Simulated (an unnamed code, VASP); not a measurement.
## Al3GaN4: VASP beside the unnamed code

```
Al Ga N
1.0
     3.12506    0.00000    0.00000
    -1.56253    2.70638    0.00000
     0.00000    0.00000   10.07340
Al Ga N
3 1 4
Direct
  0.33333 0.66667 0.00187
  0.33333 0.66667 0.49509
  0.66667 0.33333 0.24866
  0.66667 0.33333 0.74942
  0.33333 0.66667 0.19023
  0.33333 0.66667 0.68332
  0.66667 0.33333 0.43692
  0.66667 0.33333 0.94451
```

Alike in both runs: task single point; functional r2SCAN; k mesh 12 × 12 × 4; no spin polarisation.

|  | VASP | unnamed code |
| --- | --- | --- |
| version | VASP 6.6.1 | unnamed code |
| potentials or method | VASP PAW PBE potentials, release 64 (Al, Ga_d, N) | plane waves, PAW |
| plane-wave cutoff (eV) | 660 | 500 |
| occupations | gaussian, width 0.01 eV | fixed |
| valence electrons in the cell | 42 | 42 |

|  | VASP | unnamed code | unnamed code less VASP |
| --- | --- | --- | --- |
| gap on the k mesh at the Fermi level (eV) | 3.91 | 3.91 | -0.009 |
| pressure (GPa) | 0.0 | 0.0 | -0.03 |
| rms of the force components (eV/Å) | 0.022 | 0.001 | -0.0219 |

VASP's potentials were made for PBE, not for r2SCAN. Atom by atom the forces differ by 0.022 eV/Å (rms over components).

Run times:

|  | VASP | unnamed code |
| --- | --- | --- |
| wall time | not given | 10 s |
| run on | 1 core | 4 threads |
| processor | virtual AMD Turin | Arm Neoverse V1 |
| launch command | `mpirun -np 1 vasp_std > vasp.out` | `dft run input.yaml --threads 4 --pin off --max-ram 6451MiB --backend cpu --events-out ev --progress --plain --runs-dir out` |

Each run was timed once on a host shared with other jobs, which can slow it. A run may also have computed things that aren't shown. The unnamed code was a development build. These times show the scale of the cost.
